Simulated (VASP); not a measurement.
Here is a VASP 6.6.1 calculation.

INCAR

```
SYSTEM = PtS2
PREC     = Accurate       ! precision mode
ENCUT    = 400            ! plane-wave cutoff, eV
EDIFF    = 1E-6           ! SCF threshold, eV
ISMEAR   = 0              ! smearing method
SIGMA    = 0.02           ! smearing width, eV
LREAL    = .False.        ! projectors in reciprocal space
LASPH    = .True.         ! aspherical terms in the spheres
NELM     = 120            ! most SCF steps
ALGO     = Normal         ! electronic algorithm
ISIF     = 2              ! what is computed and relaxed
LWAVE    = .False.        ! write WAVECAR
LCHARG   = .False.        ! write CHGCAR
LDIPOL   = .True.       
IDIPOL   = 3            
DIPOL    = 0.5 0.5 0.500
GGA      = PE             ! functional
IVDW     = 12             ! dispersion correction
NBANDS   = 18             ! bands
GGA_COMPAT= .False.      
NELMDL   = -8
```

KPOINTS

```
Automatic mesh
0
Gamma
  9 9 1
  0 0 0
```

The input POSCAR:

```
PtS2
1.0
    3.6830000000      0.0000000000      0.0000000000
   -1.8415000000      3.1895715621      0.0000000000
    0.0000000000      0.0000000000     32.0000000000
Pt S
1 2
Direct
    0.0000000000      0.0000000000      0.5000000000
    0.3333333333      0.6666666667      0.5408281250
    0.6666666667      0.3333333333      0.4591718750
```

Potentials or basis: VASP PAW PBE potentials, release 64 (Pt, S).

The run is started by

```sh
$ cat potpaw_PBE.64/Pt/POTCAR potpaw_PBE.64/S/POTCAR > POTCAR
$ mpirun -np 1 vasp_std > vasp.out
```

Q: Predict the band gap on the k mesh.

A: 1.61 eV (least direct gap 1.68 eV).

Q: Estimate the dispersion energy per atom.

A: -0.251 eV.

Forces in eV/Å, atoms in the order of the input:
```
Pt   0.000  0.000  0.000
S    0.000  0.000 -1.498
S    0.000  0.000  1.498
```

Caveat: spin-orbit coupling is left out, which moves the levels of the heavy elements.

Time and hardware: the PBE+D3(BJ) single point behind this (3 atoms in its input) took 2.5 min of wall time on one MPI rank of Intel Xeon 8481C. The host was shared, so the time is rough.
